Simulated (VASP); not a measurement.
Write the native input for VASP 6.6.1 that does the following.

```
Task                   : single point
Functional             : PBE
Dispersion             : D3(BJ)
Potentials or basis    : VASP PAW PBE potentials, release 64 (P)
Cutoff                 : 520 eV
k mesh                 : 9 × 9 × 1
Occupations            : gaussian, width 0.02 eV
Spin                   : no spin polarisation
Dipole correction      : yes
Further INCAR settings : ALGO = Normal; EDIFF = 1e-06; NBANDS = 12
```

The structure of P lies in POSCAR:

```
P
1.0
    3.3870000000      0.0000000000      0.0000000000
   -1.6935000000      2.9332280426      0.0000000000
    0.0000000000      0.0000000000     28.0000000000
P
2
Direct
    0.3333333333      0.6666666667      0.5333571429
    0.6666666667      0.3333333333      0.4666428571
```

The input as run:

INCAR

```
SYSTEM = P
ALGO = Normal ; DIPOL = 0.5 0.5 0.500
EDIFF = 1E-6 ; ENCUT = 520
GGA = PE ; IDIPOL = 3
ISIF = 2 ; ISMEAR = 0
IVDW = 12 ; LASPH = .TRUE.
LCHARG = .TRUE. ; LDIPOL = .TRUE.
LELF = .TRUE. ; LREAL = .FALSE.
LVACPOTAV = .TRUE. ; LVHAR = .TRUE.
LWAVE = .FALSE. ; NBANDS = 12
NELM = 80 ; PREC = Accurate
SIGMA = 0.02
```

KPOINTS

```
k-points
0
G
  9 9 1
  0 0 0
```

Potentials or basis: VASP PAW PBE potentials, release 64 (P).

The run is started by

```console
$ cat potpaw_PBE.64/P/POTCAR > POTCAR
$ mpirun -np 1 vasp_std > vasp.out
```

Results of the run:

```yaml
Largest_force: 4.613 eV/Å
Band_gap_on_the_k_mesh: zero (band 5 reaches -2.11 eV, above the bottom of band 6 at -3.31 eV)
Dispersion_energy_per_atom: -0.187 eV
```

Run time: 75 s on 1 thread of Intel(R) Xeon(R) Platinum 8259CL CPU @ 2.50GHz (Skylake/Cascade Lake), with other jobs on the host, peak memory 0.39 GiB.
